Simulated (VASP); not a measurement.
A run of VASP 6.6.1 is set up as follows.

The input INCAR:

```
SYSTEM = Si18CN24
PREC     = Accurate       ! precision mode
ENCUT    = 520            ! plane-wave cutoff, eV
EDIFF    = 1E-7           ! SCF threshold, eV
ISMEAR   = -1             ! smearing method
SIGMA    = 0.01           ! smearing width, eV
LREAL    = Auto         
LASPH    = .TRUE.         ! aspherical terms in the spheres
NELM     = 60             ! most SCF steps
ALGO     = Normal         ! electronic algorithm
ISIF     = 2              ! what is computed and relaxed
LWAVE    = .FALSE.        ! write WAVECAR
LCHARG   = .FALSE.        ! write CHGCAR
GGA      = PE             ! functional
IBRION   = 2              ! ionic algorithm
NSW      = 90             ! ionic steps
EDIFFG   = -0.02          ! ionic threshold
```

The input KPOINTS:

```
Automatic mesh
0
Gamma
  1 1 1
  0.25 0.25 0.25
```

POSCAR

```
Si18CN24
1.0
    7.6633883300      0.0000000000      0.0000000000
   -3.8316941700      6.6366889800      0.0000000000
    0.0000000000      0.0000000000      8.7784169900
Si N C
18 24 1
Direct
    0.2310993400      0.8249884700      0.2500000000
    0.4061108600      0.2310993400      0.0833333300
    0.8249884700      0.5938891400      0.0833333300
    0.1750115300      0.4061108600      0.2500000000
    0.5938891400      0.7689006600      0.2500000000
    0.7689006600      0.1750115300      0.0833333300
    0.2310993400      0.8249884700      0.5833333300
    0.4061108600      0.2310993400      0.4166666700
    0.8249884700      0.5938891400      0.4166666700
    0.1750115300      0.4061108600      0.5833333300
    0.5938891400      0.7689006600      0.5833333300
    0.7689006600      0.1750115300      0.4166666700
    0.2310993400      0.8249884700      0.9166666700
    0.4061108600      0.2310993400      0.7500000000
    0.8249884700      0.5938891400      0.7500000000
    0.1750115300      0.4061108600      0.9166666700
    0.5938891400      0.7689006600      0.9166666700
    0.7689006600      0.1750115300      0.7500000000
    0.3333333300      0.6666666700      0.2500000000
    0.6666666700      0.3333333300      0.0833333300
    0.9691753800      0.6699950300      0.2500000000
    0.2991803500      0.9691753800      0.0833333300
    0.6699950300      0.7008196500      0.0833333300
    0.3300049700      0.2991803500      0.2500000000
    0.0308246200      0.3300049700      0.0833333300
    0.7008196500      0.0308246200      0.2500000000
    0.3333333300      0.6666666700      0.5833333300
    0.6666666700      0.3333333300      0.4166666700
    0.9691753800      0.6699950300      0.5833333300
    0.2991803500      0.9691753800      0.4166666700
    0.6699950300      0.7008196500      0.4166666700
    0.3300049700      0.2991803500      0.5833333300
    0.0308246200      0.3300049700      0.4166666700
    0.7008196500      0.0308246200      0.5833333300
    0.3333333300      0.6666666700      0.9166666700
    0.6666666700      0.3333333300      0.7500000000
    0.9691753800      0.6699950300      0.9166666700
    0.2991803500      0.9691753800      0.7500000000
    0.6699950300      0.7008196500      0.7500000000
    0.3300049700      0.2991803500      0.9166666700
    0.0308246200      0.3300049700      0.7500000000
    0.7008196500      0.0308246200      0.9166666700
    0.0000000000      0.0000000000      0.6666670000
```

Potentials or basis: VASP PAW PBE potentials, release 64 (Si, N, C).

The run is started by

```console
$ cat potpaw_PBE.64/Si/POTCAR potpaw_PBE.64/N/POTCAR potpaw_PBE.64/C/POTCAR > POTCAR
$ mpirun -np 1 vasp_std > vasp.out
```

**Question.** What does it give for the energy gained by relaxing?

**Answer.** 2.1 meV/atom.

**Question.** Predict the band gap on the k mesh.

**Answer.** 0.20 eV.

Forces on the atoms (eV/Å):
```
Si   0.002  0.010 -0.003
Si  -0.008  0.006  0.003
Si   0.010  0.004  0.003
Si  -0.010 -0.004 -0.003
Si   0.008 -0.006 -0.003
Si  -0.002 -0.010  0.003
Si  -0.006  0.010 -0.015
Si   0.009  0.002 -0.005
Si  -0.003 -0.009 -0.005
Si  -0.006 -0.010 -0.015
Si   0.012  0.000 -0.015
Si  -0.006  0.007 -0.005
Si   0.006 -0.007  0.005
Si  -0.012  0.000  0.015
Si   0.006  0.010  0.015
Si   0.003  0.009  0.005
Si  -0.009 -0.002  0.005
Si   0.006 -0.010  0.015
N    0.000  0.000  0.004
N    0.000  0.000 -0.004
N   -0.002 -0.015  0.005
N    0.012 -0.009 -0.005
N   -0.014 -0.006 -0.005
N    0.014  0.006  0.005
N    0.002  0.015 -0.005
N   -0.012  0.009  0.005
N    0.000  0.000  0.006
N    0.000  0.000  0.005
N    0.008  0.002 -0.008
N    0.001 -0.004  0.011
N   -0.004  0.002  0.011
N   -0.006  0.006 -0.008
N    0.003  0.003  0.011
N   -0.002 -0.008 -0.008
N    0.000  0.000 -0.005
N    0.000  0.000 -0.006
N   -0.003 -0.003 -0.011
N    0.002  0.008  0.008
N    0.006 -0.006  0.008
N    0.004 -0.002 -0.011
N   -0.008 -0.002  0.008
N   -0.001  0.004 -0.011
C    0.000  0.000  0.000
```

Caveat: semilocal functionals underestimate gaps, and a narrow one can read as zero.

The PBE relaxation behind this (43 atoms in its input) took 36 min of wall time on one MPI rank of Intel Xeon Platinum 8259CL (Skylake/Cascade Lake). The host was shared with other jobs.
